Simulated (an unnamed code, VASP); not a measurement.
**One calculation of InAs, two programs**

File INCAR:

```
  PREC = Accurate
  ENCUT = 520
  EDIFF = 1E-6
  ISMEAR = -1
  SIGMA = 0.02
  LREAL = False
  LASPH = True
  NELM = 100
  ALGO = Normal
  ISIF = 2
  LWAVE = False
  LCHARG = False
  GGA = PE
  NBANDS = 16
```

Contents of KPOINTS:

```
regular mesh
0
Gamma
  8 8 8
```

The input POSCAR:

```
InAs
1.0
   -0.0328476838      3.0522886940      3.0522886940
    3.0522886940     -0.0328476838      3.0522886940
    3.0522886940      3.0522886940     -0.0328476838
In As
1 1
Direct
   -0.0009266744     -0.0009266744     -0.0009266744
    0.2509266744      0.2509266744      0.2509266744
```

Input for the unnamed code:

```yaml
crystal:
  lattice:
    - [-0.0328476838, 3.052288694, 3.052288694]
    - [3.052288694, -0.0328476838, 3.052288694]
    - [3.052288694, 3.052288694, -0.0328476838]
  atoms:
    - { symbol: In, position: [-0.0009266744, -0.0009266744, -0.0009266744] }
    - { symbol: As, position: [0.2509266744, 0.2509266744, 0.2509266744] }
kpoints:
  mp_grid: { grid: [8, 8, 8] }
  band_path:
    path:
      - [0.0, 0.0, 0.0]
      - [-0.5, -0.5, 0.0]
      - [-0.375, -0.375, 0.25]
      - [-0.375, 0.0, 0.375]
      - [0.0, 0.0, 0.5]
      - [-0.5, -0.25, 0.25]
      - [-0.014323, 0.0, 0.014323]
    npoints: 1
hamiltonian:
  xc: pbe
scf:
  occupations: { method: fermi_dirac, width: 0.02 }
  n_extra_bands: 4
output:
  forces: true
  stress: true
  eigenvalues: true
```

Change from the starting cell: epitaxial_111 strain +1.0%.

Alike in both runs: task single point; functional PBE; k mesh 8 × 8 × 8; occupations fermi-dirac, width 0.02 eV; no spin polarisation.

```csv
,VASP,unnamed code
version,VASP 6.6.1,unnamed code
potentials or method,"VASP PAW PBE potentials, release 64 (In_d, As)","plane waves, PAW"
plane-wave cutoff (eV),520,420
valence electrons in the cell,18,28
```

|  | VASP | unnamed code | unnamed code less VASP |
| --- | --- | --- | --- |
| pressure (GPa) | 1.3 | 1.2 | -0.05 |
| traceless stress, the component that is largest in VASP (GPa) | 0.35 | 0.35 | -0.001 |

VASP's potentials hold 18 valence electrons a cell and the unnamed code's 28, so a difference there can come from the potentials and not from the codes.

How long it took:

- unnamed code: 2.4 s of wall time on 2 threads of an AMD EPYC 7R13 (Zen 3), started by `dft run input.yaml --threads 2 --pin off --max-ram 20275MiB --backend cpu --events-out ev --progress --plain --runs-dir out`.

Each time is that of a single run on a shared host, so it is rough. A time includes anything else that the run computed. The unnamed code was a development build. These times show the scale of the cost.
